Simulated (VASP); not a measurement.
# ZnSe (R3m) in VASP: a series of runs

ZnSe is run at these levels: PBEsol; tasks: single point.

Everything below comes from runs of VASP 6.6.1. Logs are shortened: lines on timing, memory, paths and dates and some standing lists are left out, and cuts for length are marked.

## 1. The cell of the first run

Symmetry: R3m, No. 160, trigonal system. Conventional cell: a = 4.022 Å, b = 4.022 Å, c = 10.440 Å, α = 90.00°, β = 90.00°, γ = 120.00°. Within 3.2 Å of Zn (site symmetry 3m) lie 4 Se at 2.46 to 2.67 Å. Within 3.2 Å of Se (site symmetry 3m) lie 4 Zn at 2.46 to 2.67 Å.

## 2. Single point, PBEsol (strained and its atoms moved)

INCAR reads:

```
PREC = Accurate ; ENCUT = 520
EDIFF = 1E-7 ; ISMEAR = 0
SIGMA = 0.02 ; LREAL = F
LASPH = T ; NELM = 100
ALGO = Normal ; ISIF = 2
LWAVE = F ; LCHARG = F
GGA = PS ; NBANDS = 16
```

KPOINTS reads:

```
Automatic mesh
0
Gamma
  8 8 8
```

POSCAR reads:

```
ZnSe
1.0
   -0.1133520000      2.9571836520      2.9571836520
    2.8438316520      0.0000000000      2.8438316520
    2.8438316520      2.8438316520      0.0000000000
Zn Se
1 1
Direct
   -0.0091681707      0.0030560569      0.0030560569
    0.7591681707      0.7469439431      0.7469439431
```

Potentials or basis: VASP PAW PBE potentials, release 64 (Zn, Se).

The run is started by

```console
cat potpaw_PBE.64/Zn/POTCAR potpaw_PBE.64/Se/POTCAR > POTCAR
mpirun -np 1 vasp_std > vasp.out
```

OUTCAR:

```text
PREC = Accurate
   ENCUT = 520
   EDIFF = 1E-7
   ISMEAR = 0
   LREAL = F
   LASPH = T
   NELM = 100
   ISIF = 2
   GGA = PS

 ion  position               nearest neighbor table
   1  0.991  0.003  0.003-   2 2.46   2 2.46   2 2.46   2 2.67
   2  0.759  0.747  0.747-   1 2.46   1 2.46   1 2.46   1 2.67

  LATTYP: Found a trigonal (rhomboedric) cell.
 ALAT       =     4.1836251002
 COS(alpha) =     0.5379358787

  Lattice vectors:

 A1 = (  -2.9571836520,   2.9571836520,   0.1133520000)
 A2 = (  -2.9571836520,   0.1133520000,   2.9571836520)
 A3 = (  -0.1133520000,   2.9571836520,   2.9571836520)

Analysis of symmetry for initial positions (statically):
=====================================================================
 Subroutine PRICEL returns:
 Original cell was already a primitive cell.

 Routine SETGRP: Setting up the symmetry group for a
 trigonal (rhombohedral) supercell.

 Subroutine GETGRP returns: Found  6 space group operations
 (whereof  6 operations were pure point group operations)
 out of a pool of 12 trial point group operations.

The static configuration has the point symmetry C_3v.

Analysis of symmetry for dynamics (positions and initial velocities):
=====================================================================
 Subroutine PRICEL returns:
 Original cell was already a primitive cell.

 Routine SETGRP: Setting up the symmetry group for a
 trigonal (rhombohedral) supercell.

 Subroutine GETGRP returns: Found  6 space group operations
 (whereof  6 operations were pure point group operations)
 out of a pool of 12 trial point group operations.

The dynamic configuration has the point symmetry C_3v.

 Subroutine INISYM returns: Found  6 space group operations
 (whereof  6 operations are pure point group operations),
 and found     1 'primitive' translations

----------------------------------------------------------------------------------------

                                     Primitive cell

  volume of cell :      48.7484

  direct lattice vectors                    reciprocal lattice vectors
    -0.113352000  2.957183652  2.957183652    -0.165900227  0.165900227  0.165900227
     2.843831652  0.000000000  2.843831652     0.172512827 -0.172512827  0.179125428
     2.843831652  2.843831652  0.000000000     0.172512827  0.179125428 -0.172512827

  length of vectors
     4.183625100  4.021785291  4.021785291     0.287347622  0.302666929  0.302666929

  position of ions in fractional coordinates (direct lattice)
     0.990831829  0.003056057  0.003056057
     0.759168171  0.746943943  0.746943943

  ion indices of the primitive-cell ions
   primitive index   ion index
                 1           1
                 2           2

----------------------------------------------------------------------------------------

 KPOINTS: Automatic mesh

Automatic generation of k-mesh.
 Grid dimensions read from file:
 generate k-points for:    8    8    8

 Generating k-lattice:

  Cartesian coordinates                     Fractional coordinates (reciprocal lattice)
    -0.020737528  0.020737528  0.020737528     0.125000000  0.000000000  0.000000000
     0.021564103 -0.021564103  0.022390678     0.000000000  0.125000000  0.000000000
     0.021564103  0.022390678 -0.021564103     0.000000000  0.000000000  0.125000000

  Length of vectors
     0.035918453  0.037833366  0.037833366

  Shift w.r.t. Gamma in fractional coordinates (k-lattice)
     0.000000000  0.000000000  0.000000000

 Subroutine IBZKPT returns following result:
 ===========================================

 Found     65 irreducible k-points:

 Following reciprocal coordinates:
            Coordinates               Weight
  0.000000  0.000000  0.000000      1.000000
  0.125000  0.000000  0.000000      2.000000
  0.250000  0.000000  0.000000      2.000000
  0.375000  0.000000  0.000000      2.000000
  0.500000  0.000000  0.000000      1.000000
  0.000000  0.125000  0.000000      6.000000
[... 16 lines left out ...]
  0.125000  0.375000  0.000000      6.000000
  0.250000  0.375000  0.000000      6.000000
 [... further k-points ...]
   k-points           NKPTS =     65   k-points in BZ     NKDIM =     65   number of bands    NBANDS=     16
   number of dos      NEDOS =    301   number of ions     NIONS =      2
   total plane-waves  NPLWV =  28800
   dimension x,y,z NGX =    32 NGY =   30 NGZ =   30
   dimension x,y,z NGXF=    64 NGYF=   60 NGZF=   60
   ions per type =               1   1
   NGX,Y,Z   is equivalent  to a cutoff of  12.72, 12.40, 12.40 a.u.
   NGXF,Y,Z  is equivalent  to a cutoff of  25.43, 24.80, 24.80 a.u.
 SYSTEM =  unknown system
   PREC   = accura    normal or accurate (medium, high low for compatibility)
   ISTART =      0    job   : 0-new  1-cont  2-samecut
   ICHARG =      2    charge: 1-file 2-atom 10-const
   ISPIN  =      1    spin polarized calculation?
   LNONCOLLINEAR =      F non collinear calculations
   LSORBIT =      F    spin-orbit coupling
   LASPH  =      T    aspherical Exc in radial PAW
   ENCUT  =  520.0 eV  38.22 Ry    6.18 a.u.   7.78  7.48  7.48*2*pi/ulx,y,z
   NELM   =    100;   NELMIN=  2; NELMDL= -5     # of ELM steps
   EDIFF  = 0.1E-06   stopping-criterion for ELM
   LREAL  =      F    real-space projection
   EDIFFG = 0.1E-05   stopping-criterion for IOM
   NSW    =      0    number of steps for IOM
   IBRION =     -1    ionic relax: 0-MD 1-quasi-New 2-CG
   NFREE  =      0    steps in history (QN), initial steepest desc. (CG)
   ISIF   =      2    stress and relaxation
   ISYM   =      2    0-nonsym 1-usesym 2-fastsym
   POTIM  = 0.5000    time-step for ionic-motion
   TEBEG  =    0.0;   TEEND  =   0.0 temperature during run
   PSTRESS=    0.0 pullay stress
   NELECT =      18.0000    total number of electrons
   NUPDOWN=      -1.0000    fix difference up-down
   EMIN   =  10.00;   EMAX   =-10.00  energy-range for DOS
   EFERMI =   0.00;   METHOD = LEGACY
   ISMEAR =     0;   SIGMA  =   0.02  broadening in eV -4-tet -1-fermi 0-gaus
   EFERMI_NEDOS =   21; number of points for ismear=-14 and -15
   IALGO  =     38    algorithm
   IMIX   =      4    mixing-type and parameters
     AMIX     =   0.40;   BMIX     =  1.00
     AMIX_MAG =   1.60;   BMIX_MAG =  1.00
  volume/ion in A,a.u.               =      24.37       164.49
  Fermi-wavevector in a.u.,A,eV,Ry     =   1.174479  2.219444 18.767902  1.379402
  Thomas-Fermi vector in A             =   2.310876
   LORBIT       =      0    0 simple, 1 ext, 2 COOP (PROOUT), +10 PAW based schemes
   GGA     = PS    functional components
   LHFCALC =     F    Hartree Fock is set to
   AEXX    =    0.0000 exact exchange contribution
   IVDW    =     0    specifies the selected vdW correction
   LEPSILON=     F    determine dielectric tensor
   LRPA    =     F    only Hartree local field effects (RPA)
 non-spin polarized calculation
 Gauss-broadening in eV      SIGMA  =   0.02
  energy-cutoff  :      520.00
  volume of cell :       48.75
 maximum number of plane-waves:      1336
   NGX = 15   NGY = 15   NGZ = 15

 number of electron      18.0000003 magnetization

 Free energy of the ion-electron system (eV)
  ---------------------------------------------------
  ext. energy  EPLUGINS =         0.00000000
  ---------------------------------------------------
  free energy    TOTEN  =        -6.67331223 eV

  energy without entropy =       -6.67331223  energy(sigma->0) =       -6.67331223

 E-fermi :   1.1219     XC(G=0):  -9.2109

 val. band max:        0.9513648006   @ k =   0.0000   0.0000   0.0000
 cond. band min:       1.8800114802   @ k =   0.0000   0.0000   0.0000
 fundamental gap:      0.9286466796
 Fermi energy:         1.1219097106

 k-point     1 :       0.0000    0.0000    0.0000
  band No.  band energies     occupation
      1     -11.9717      2.00000
      2      -5.4554      2.00000
      3      -5.4554      2.00000
      4      -5.3750      2.00000
      5      -5.1099      2.00000
      6      -5.1099      2.00000
[... 8 lines left out ...]
     15      12.2408      0.00000
     16      12.2408      0.00000

 k-point     2 :       0.1250    0.0000    0.0000
  band No.  band energies     occupation
      1     -11.8977      2.00000
      2      -5.4465      2.00000
      3      -5.4465      2.00000
      4      -5.3619      2.00000
      5      -5.1097      2.00000
      6      -5.1097      2.00000
[... 8 lines left out ...]
     15      11.6741      0.00000
     16      11.6741      0.00000

 k-point     3 :       0.2500    0.0000    0.0000
  band No.  band energies     occupation
      1     -11.7085      2.00000
      2      -5.4268      2.00000
      3      -5.4268      2.00000
      4      -5.3007      2.00000
      5      -5.1070      2.00000
      6      -5.1070      2.00000
[... 8 lines left out ...]
     15      11.5127      0.00000
     16      11.5127      0.00000

 k-point     4 :       0.3750    0.0000    0.0000
  band No.  band energies     occupation
      1     -11.5015      2.00000
      2      -5.4098      2.00000
      3      -5.4098      2.00000
      4      -5.1479      2.00000
      5      -5.1007      2.00000
      6      -5.1007      2.00000
[... 8 lines left out ...]
     15      12.4029      0.00000
     16      12.4029      0.00000
[... 324 lines left out ...]
 k-point    22 :       0.0000    0.3750    0.0000
  band No.  band energies     occupation
      1     -11.3658      2.00000
      2      -5.3638      2.00000
      3      -5.3385      2.00000
      4      -5.1869      2.00000
      5      -5.1014      2.00000
      6      -5.0998      2.00000
[... 8 lines left out ...]
     15      11.9574      0.00000
     16      12.4905      0.00000

 k-point    23 :       0.1250    0.3750    0.0000
  band No.  band energies     occupation
      1     -11.3840      2.00000
      2      -5.3528      2.00000
      3      -5.3513      2.00000
      4      -5.2401      2.00000
      5      -5.1115      2.00000
      6      -5.0921      2.00000
[... 8 lines left out ...]
     15      12.1020      0.00000
     16      13.0784      0.00000

 k-point    24 :       0.2500    0.3750    0.0000
  band No.  band energies     occupation
      1     -11.3203      2.00000
      2      -5.3813      2.00000
      3      -5.3193      2.00000
      4      -5.2394      2.00000
      5      -5.1071      2.00000
      6      -5.0832      2.00000
[... 8 lines left out ...]
     15      13.6289      0.00000
     16      14.0394      0.00000

 [... further k-points ...]
[... 5 lines left out ...]
  --------------------------------------------------------------------------------------
  -------------------------------------------------------------------------------------
  Total       -1.1363151     -1.1363151     -1.1363151      0.4966340     -0.4966340      0.4966340
  in kB      -37.3463851    -37.3463851    -37.3463851     16.3224835    -16.3224835     16.3224835
  external PRESSURE =     -37.3463851 kB  Pullay stress =       0.0000000 kB

 VOLUME and BASIS-vectors are now :
 -----------------------------------------------------------------------------
  energy-cutoff  :      520.00
  volume of cell :       48.75
      direct lattice vectors                 reciprocal lattice vectors
    -0.113352000  2.957183652  2.957183652    -0.165900227  0.165900227  0.165900227
     2.843831652  0.000000000  2.843831652     0.172512827 -0.172512827  0.179125428
     2.843831652  2.843831652  0.000000000     0.172512827  0.179125428 -0.172512827

 POSITION                                       TOTAL-FORCE (eV/Angst)
 -----------------------------------------------------------------------------------
     -0.09493      2.93876      2.93876        -0.176874      0.176874      0.176874
      4.16231      4.36918      4.36918         0.176874     -0.176874     -0.176874
 -----------------------------------------------------------------------------------
    total drift:                               -0.000070      0.000143      0.000143

  FREE ENERGIE OF THE ION-ELECTRON SYSTEM (eV)
  ---------------------------------------------------
  free  energy   TOTEN  =        -6.6733122254 eV

  energy  without entropy=       -6.6733122254  energy(sigma->0) =       -6.67331223
```

Run time: 58 s. Hardware: 1 thread of Intel Xeon 8259CL, shared host; peak memory 0.21 GiB.

Results:

```yaml
Free_energy: -6.6733 eV
Pressure: -3.7 GPa
Largest_force: 0.306 eV/Å
Band_gap_on_the_k_mesh: 0.93 eV
```

Forces on the atoms (eV/Å):
```
Zn  -0.177  0.177  0.177
Se   0.177 -0.177 -0.177
```

Stress tensor (GPa, compression positive):
```
-3.73  1.63  1.63
 1.63 -3.73 -1.63
 1.63 -1.63 -3.73
```

Caveat: the cell differs from its parent crystal (strained and its atoms moved); the cell stands under tension; the PAW data sets were made with another functional, which shifts forces and pressure a little.

## 3. Single point, PBEsol (strained and its atoms moved)

INCAR reads:

```
SYSTEM = ZnSe
ALGO = Normal
EDIFF = 1E-7
ENCUT = 520
GGA = PS
ISIF = 2
ISMEAR = 0
LASPH = .TRUE.
LCHARG = .FALSE.
LREAL = .FALSE.
LWAVE = .FALSE.
NBANDS = 16
NELM = 100
PREC = Accurate
SIGMA = 0.02
```

KPOINTS reads:

```
k-points
0
G
  8 8 8
  0 0 0
```

POSCAR reads:

```
ZnSe
1.0
   -0.0566760000      2.9224129260      2.9224129260
    2.9224129260     -0.0566760000      2.9224129260
    2.9224129260      2.9224129260     -0.0566760000
Zn Se
1 1
Direct
   -0.0101868563     -0.0101868563     -0.0101868563
    0.7601868563      0.7601868563      0.7601868563
```

Potentials or basis: VASP PAW PBE potentials, release 64 (Zn, Se).

The run is started by

```console
cat potpaw_PBE.64/Zn/POTCAR potpaw_PBE.64/Se/POTCAR > POTCAR
mpirun -np 1 vasp_std > vasp.out
```

OUTCAR:

```text
SYSTEM = ZnSe
   EDIFF = 1E-7
   ENCUT = 520
   GGA = PS
   ISIF = 2
   ISMEAR = 0
   LASPH = .TRUE.
   LREAL = .FALSE.
   NELM = 100
   PREC = Accurate

 ion  position               nearest neighbor table
   1  0.990  0.990  0.990-   2 2.30   2 2.65   2 2.65   2 2.65
   2  0.760  0.760  0.760-   1 2.30   1 2.65   1 2.65   1 2.65

  LATTYP: Found a trigonal (rhomboedric) cell.
 ALAT       =     4.1333045846
 COS(alpha) =     0.4805160732

  Lattice vectors:

 A1 = (  -0.0566760000,   2.9224129260,   2.9224129260)
 A2 = (   2.9224129260,  -0.0566760000,   2.9224129260)
 A3 = (   2.9224129260,   2.9224129260,  -0.0566760000)

Analysis of symmetry for initial positions (statically):
=====================================================================
 Subroutine PRICEL returns:
 Original cell was already a primitive cell.

 Routine SETGRP: Setting up the symmetry group for a
 trigonal (rhombohedral) supercell.

 Subroutine GETGRP returns: Found  6 space group operations
 (whereof  6 operations were pure point group operations)
[... 157 lines left out ...]
  ---------------------------------------------------
  ext. energy  EPLUGINS =         0.00000000
  ---------------------------------------------------
  free energy    TOTEN  =        -6.48635231 eV

  energy without entropy =       -6.48635231  energy(sigma->0) =       -6.48635231

 E-fermi :   0.7677     XC(G=0):  -8.9761

 val. band max:        0.6281026778   @ k =   0.0000   0.0000   0.0000
 cond. band min:       1.3166302160   @ k =   0.0000   0.0000   0.0000
 fundamental gap:      0.6885275382
 Fermi energy:         0.7676763622

 k-point     1 :       0.0000    0.0000    0.0000
  band No.  band energies     occupation
      1     -12.1286      2.00000
      2      -5.8612      2.00000
      3      -5.7076      2.00000
      4      -5.7076      2.00000
      5      -5.4695      2.00000
      6      -5.4695      2.00000
[... 433 lines left out ...]
      3      -5.6761      2.00000
      4      -5.5663      2.00000
      5      -5.4716      2.00000
      6      -5.4674      2.00000
[... 8 lines left out ...]
     15      11.4310      0.00000
     16      12.2562      0.00000

 [... further k-points ...]
[... 5 lines left out ...]
  --------------------------------------------------------------------------------------
  -------------------------------------------------------------------------------------
  Total       -1.5132924     -1.5132924     -1.5132924      0.8412347      0.8412347      0.8412347
  in kB      -47.1983406    -47.1983406    -47.1983406     26.2374147     26.2374147     26.2374147
  external PRESSURE =     -47.1983406 kB  Pullay stress =       0.0000000 kB

 VOLUME and BASIS-vectors are now :
 -----------------------------------------------------------------------------
  energy-cutoff  :      520.00
  volume of cell :       51.37
      direct lattice vectors                 reciprocal lattice vectors
    -0.056676000  2.922412926  2.922412926    -0.166193137  0.169479958  0.169479958
     2.922412926 -0.056676000  2.922412926     0.169479958 -0.166193137  0.169479958
     2.922412926  2.922412926 -0.056676000     0.169479958  0.169479958 -0.166193137

 POSITION                                       TOTAL-FORCE (eV/Angst)
 -----------------------------------------------------------------------------------
      5.72919      5.72919      5.72919         0.808309      0.808309      0.808309
      4.40008      4.40008      4.40008        -0.808309     -0.808309     -0.808309
 -----------------------------------------------------------------------------------
    total drift:                               -0.000188     -0.000188     -0.000188

  FREE ENERGIE OF THE ION-ELECTRON SYSTEM (eV)
  ---------------------------------------------------
  free  energy   TOTEN  =        -6.4863523127 eV

  energy  without entropy=       -6.4863523127  energy(sigma->0) =       -6.48635231
```

stdout:

```text
POSCAR found type information on POSCAR ZnSe
 POSCAR found :  2 types and       2 ions
 scaLAPACK will be used
 -----------------------------------------------------------------------------
|                                                                             |
|                                                                             |
|     You enforced a specific xc type in the INCAR file but a different       |
|     I HOPE YOU KNOW WHAT YOU ARE DOING!                                     |
|                                                                             |
 -----------------------------------------------------------------------------

 LDA part: xc-table for (Slater+PW92), standard interpolation
 POSCAR, INCAR and KPOINTS ok, starting setup
 FFT: planning ... GRIDC
 FFT: planning ... GRID_SOFT
 FFT: planning ... GRID
 WAVECAR not read
 entering main loop
```

Run time: 56 s. Hardware: 1 thread of Intel Xeon 8259CL, shared host; peak memory 0.21 GiB.

Results:

```
Free energy            : -6.4864 eV
Pressure               : -4.7 GPa
Largest force          : 1.400 eV/Å
Band gap on the k mesh : 0.69 eV
```

Forces in eV/Å, atoms in the order of the input:
```
Zn   0.808  0.808  0.808
Se  -0.808 -0.808 -0.808
```

Stress tensor (GPa, compression positive):
```
-4.72  2.62  2.62
 2.62 -4.72  2.62
 2.62  2.62 -4.72
```

Caveat: the cell differs from its parent crystal (strained and its atoms moved); the cell stands under tension; the PAW data sets were made with another functional, which shifts forces and pressure a little.
